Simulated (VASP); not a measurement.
Set up this calculation in VASP 6.6.1, as the native input.

| Property | Result |
| --- | --- |
| Task | single point |
| Functional | PBEsol |
| Potentials or basis | VASP PAW PBE potentials, release 64 (V_sv, N) |
| Cutoff | 520 eV |
| k mesh | 12 × 12 × 12 |
| Occupations | gaussian, width 0.1 eV |
| Spin | no spin polarisation |
| Dipole correction | no |
| Further INCAR settings | ALGO = Normal; EDIFF = 1e-07; NBANDS = 32 |

The structure of VN2 lies in POSCAR:

```
VN2
1.0
   -2.0901182091      2.0901182091      2.3976080720
    2.0901182091     -2.0901182091      2.3976080720
    2.0901182091      2.0901182091     -2.3976080720
V N
2 4
Direct
    0.2500000000      0.2500000000      0.0000000000
    0.7500000000      0.7500000000      0.0000000000
    0.1155839039      0.6155839039      0.7311678077
    0.6155839039      0.8844160961      0.5000000000
    0.8844160961      0.3844160961      0.2688321923
    0.3844160961      0.1155839039      0.5000000000
```

This cell differs from its parent crystal: volume scaled by 0.94, then relaxed in part.

The input as run:

INCAR

```
PREC = Accurate
ENCUT = 520
EDIFF = 1E-7
ISMEAR = 0
SIGMA = 0.1
LREAL = False
LASPH = True
NELM = 100
ALGO = Normal
ISIF = 2
LWAVE = False
LCHARG = False
GGA = PS
NBANDS = 32
```

KPOINTS

```
regular mesh
0
Gamma
  12 12 12
```

Potentials or basis: VASP PAW PBE potentials, release 64 (V_sv, N).

Command:

```sh
$ cat potpaw_PBE.64/V_sv/POTCAR potpaw_PBE.64/N/POTCAR > POTCAR
$ mpirun -np 1 vasp_std > vasp.out
```

Results of the run:

* Pressure: 25.5 GPa
* Largest force: 0.083 eV/Å
* Band gap on the k mesh: zero (band 23 reaches 13.20 eV, above the bottom of band 24 at 12.75 eV)

Caveat: the PAW data sets were made with another functional, which shifts forces and pressure a little; the run has no spin polarisation.

Wall time 2.2 min on 1 thread of Intel(R) Xeon(R) Platinum 8488C (Sapphire Rapids), on a shared host, peak memory 0.29 GiB.
